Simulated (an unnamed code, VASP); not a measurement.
## Na3B in VASP and in the unnamed code

```
Na B
1.0
     4.67908    0.00000    0.00000
    -2.33954    4.05220    0.00000
     0.00000    0.00000    4.01271
Na B
3 1
Direct
  0.33333 0.66667 0.11727
  0.66667 0.33333 0.11727
  0.00000 0.00000 0.78143
  0.00000 0.00000 0.28956
```

Alike in both runs: task single point; functional PBE; k mesh 6 × 6 × 4; occupations gaussian, width 0.1 eV; no spin polarisation.

|  | VASP | unnamed code |
| --- | --- | --- |
| version | VASP 6.6.1 | unnamed code |
| potentials or method | VASP PAW PBE potentials, release 64 (Na_pv, B) | scalar-relativistic, plane waves, PAW |
| plane-wave cutoff (eV) | 520 | 420 |
| valence electrons in the cell | 24 | 30 |

The unnamed code gave:

```
gap on the k mesh at the Fermi level (eV)                     : none
pressure (GPa)                                                : 14.0
traceless stress, the component that is largest in VASP (GPa) : 11.87
rms of the force components (eV/Å)                            : 0.388
```

Q: Which values does VASP return?

A: gap on the k mesh at the Fermi level (eV): none; pressure (GPa): 14.2; traceless stress, the component that is largest in VASP (GPa): 12.02; rms of the force components (eV/Å): 0.389.

Atom by atom the forces differ by 0.001 eV/Å (rms over components). A gap of «none» marks a metal or a gap that the smearing closes. VASP's potentials hold 24 valence electrons a cell and the unnamed code's 30, so a difference there can come from the potentials and not from the codes.

The k mesh is coarse, so the values compare programs but aren't converged.

Run times:

- unnamed code: 1.2 s of wall time on 1 thread of an AMD EPYC 9R14 (Zen 4), started by `dft run input.yaml --threads 1 --pin off --max-ram 2560MiB --backend cpu --events-out ev --progress --plain --runs-dir out`.

Each run was timed once on a shared host, so it is rough. A time includes anything else that the run computed. The unnamed code was a development build.
